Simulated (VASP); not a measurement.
Wanted: the native input for a VASP 6.6.1 run.

* Task: single point
* Functional: LDA
* Potentials or basis: VASP PAW LDA potentials, release 64 (B, N)
* Cutoff: 600 eV
* k mesh: 8 × 8 × 5
* Occupations: gaussian, width 0.01 eV
* Spin: no spin polarisation
* Dipole correction: no
* Further INCAR settings: ALGO = Normal; EDIFF = 1e-06; NBANDS = 16

The structure of BN lies in POSCAR:

```
BN
1.0
    2.5232428761      0.0000000000      0.0000000000
   -1.2616214381      2.1851924307      0.0000000000
    0.0000000000      0.0000000000      4.1751047009
B N
2 2
Direct
    0.6666666667      0.3333333333      0.0003001339
    0.3333333333      0.6666666667      0.5003001339
    0.6666666667      0.3333333333      0.3746998661
    0.3333333333      0.6666666667      0.8746998661
```

One way to write it, as run:

INCAR

```
  ALGO = Normal
  EDIFF = 1E-6
  ENCUT = 600
  GGA_COMPAT = F
  ISIF = 2
  ISMEAR = 0
  LASPH = T
  LCHARG = F
  LREAL = F
  LWAVE = F
  NBANDS = 16
  NELM = 120
  PREC = Accurate
  SIGMA = 0.01
```

KPOINTS

```
k-points
0
Gamma
  8 8 5
```

Potentials or basis: VASP PAW LDA potentials, release 64 (B, N).

Run with:

```bash
$ cat potpaw_LDA.64/B/POTCAR potpaw_LDA.64/N/POTCAR > POTCAR
$ mpirun -np 1 vasp_std > vasp.out
```

It gave:

The pressure is 0.7 GPa and the band gap on the k mesh is 5.24 eV (least direct gap 8.28 eV).

It took 7.9 s on 1 thread of Intel Xeon 8481C, with other jobs on the host, peak memory 0.13 GiB.
